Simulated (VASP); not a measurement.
## MgCdF4: relaxation of cell and atoms with PBE

Crystal: MgCdF4.

```
Mg Cd F
1.0
     5.15733    0.00000    0.00000
    -2.57867    4.46638    0.00000
     0.00000    0.00000    3.61676
Mg Cd F
1 1 4
Direct
  0.00000 0.00000 0.00000
  0.33333 0.66667 0.00000
  0.66667 0.33333 0.00000
  0.01833 0.50916 0.50000
  0.49084 0.50916 0.50000
  0.49084 0.98167 0.50000
```

The cell was generated, and may not be a known phase.

* Program: VASP 6.6.1
* Task: relaxation of cell and atoms
* Functional: PBE
* Potentials or basis: VASP PAW PBE potentials, release 64 (Mg, Cd, F)
* Cutoff: 600 eV
* k mesh: 6 × 6 × 6
* Occupations: gaussian, width 0.1 eV
* Spin: no spin polarisation
* Dipole correction: no
* Further INCAR settings: ALGO = Normal; EDIFF = 1e-06; IBRION = 2; EDIFFG = -0.04; NSW = 90; ISIF = 3

```json
{
  "Relaxed volume": "13.94 Å³/atom",
  "Relaxed cell": "a = 5.161 Å, b = 5.161 Å, c = 3.625 Å, α = 90.00°, β = 90.00°, γ = 120.00°",
  "Space group after relaxing (to 0.1 Å)": "P-6m2 (No. 187)",
  "Energy gained by relaxing": "0.1 meV/atom",
  "Ionic steps": "2",
  "Pressure after relaxing": "-0.1 GPa",
  "Largest force after relaxing": "0.003 eV/Å",
  "Band gap on the k mesh": "zero (bands 21 and 22 overlap by 0.60 eV)"
}
```

Forces in eV/Å, atoms in the order of the input:
```
Mg   0.000  0.000  0.000
Cd   0.000  0.000  0.000
F    0.000  0.000  0.000
F   -0.003 -0.002  0.000
F    0.003 -0.002  0.000
F    0.000  0.003  0.000
```

Stress tensor (GPa, compression positive):
```
-0.10  0.00  0.00
 0.00 -0.10  0.00
 0.00  0.00 -0.01
```

Step by step:
| step | energy change (eV) | largest force (eV/Å) | pressure (GPa) | volume (Å³) |
| --- | --- | --- | --- | --- |
| 1 | 0.0000 | 0.0656 | 0.31 | 83.31 |
| 2 | -0.0007 | 0.0033 | -0.07 | 83.63 |

Final structure:
```
Mg Cd F
1.0
     5.16119    0.00000    0.00000
    -2.58059    4.46972    0.00000
     0.00000    0.00000    3.62527
Mg Cd F
1 1 4
Direct
  0.00000 0.00000 0.00000
  0.33333 0.66667 0.00000
  0.66667 0.33333 0.00000
  0.01762 0.50881 0.50000
  0.49119 0.50881 0.50000
  0.49119 0.98238 0.50000
```

Levels at points of the mesh, in eV from the Fermi level:
```csv
k point,band 17,band 18,band 19,band 20,band 21,band 22,band 23,band 24,band 25
"(0.00, 0.00, 0.00)",-1.82,-1.54,-1.36,-0.81,-0.81,-0.51,4.52,4.95,4.95
"(0.50, 0.00, 0.00)",-1.84,-1.63,-1.58,-0.80,-0.20,0.67,2.07,4.72,6.54
"(0.00, 0.00, 0.50)",-1.04,-1.04,-0.88,-0.88,-0.60,1.61,2.56,5.00,5.00
"(0.50, 0.00, 0.50)",-2.04,-1.15,-0.95,-0.93,0.04,1.58,3.66,3.75,5.21
```

Run time: 2.7 min on 1 thread of AMD EPYC (Zen 3) (shared host), peak memory 0.24 GiB.
